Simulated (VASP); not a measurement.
A run of VASP 6.6.1:

File POSCAR:

```
CO
1.0
   12.0000000000      0.0000000000      0.0000000000
    0.0000000000     12.5000000000      0.0000000000
    0.0000000000      0.0000000000     14.0000000000
C O
1 1
Direct
    0.5000000000      0.4960000000      0.4290663838
    0.5000000000      0.4960000000      0.5095050448
```

INCAR.step1

```
PREC = Accurate
ENCUT = 580
ISMEAR = 0
SIGMA = 0.01
LREAL = F
LASPH = T
NELM = 120
NBANDS = 12
GGA = PE
ALGO = Normal
EDIFF = 1E-5
LWAVE = T
LCHARG = F
GGA_COMPAT = F
NELMDL = -8
```

File INCAR.step2:

```
PREC = Accurate
ENCUT = 580
EDIFF = 1E-6
ISMEAR = 0
SIGMA = 0.01
LREAL = F
LASPH = T
NELM = 120
ALGO = Normal
ISIF = 2
LWAVE = F
LCHARG = F
METAGGA = R2SCAN
LMIXTAU = T
NBANDS = 12
ISTART = 1
GGA_COMPAT = F
```

The input KPOINTS:

```
regular mesh
0
Gamma
  1 1 1
```

Potentials or basis: VASP PAW PBE potentials, release 64 (C, O).

Command:

```console
$ cat potpaw_PBE.64/C/POTCAR potpaw_PBE.64/O/POTCAR > POTCAR
$ cp INCAR.step1 INCAR
$ mpirun -np 1 vasp_gam > vasp.out
$ cp INCAR.step2 INCAR
$ mpirun -np 1 vasp_gam > vasp.out
```

Hardware: 1 thread of Intel Xeon 8481C, with other jobs on the host.

**Question.** Estimate the wall time of this run.

**Answer.** Run time: 18 min on 1 thread of Intel Xeon 8481C, on a shared host, peak memory 1.8 GiB. Counts: k points 1.
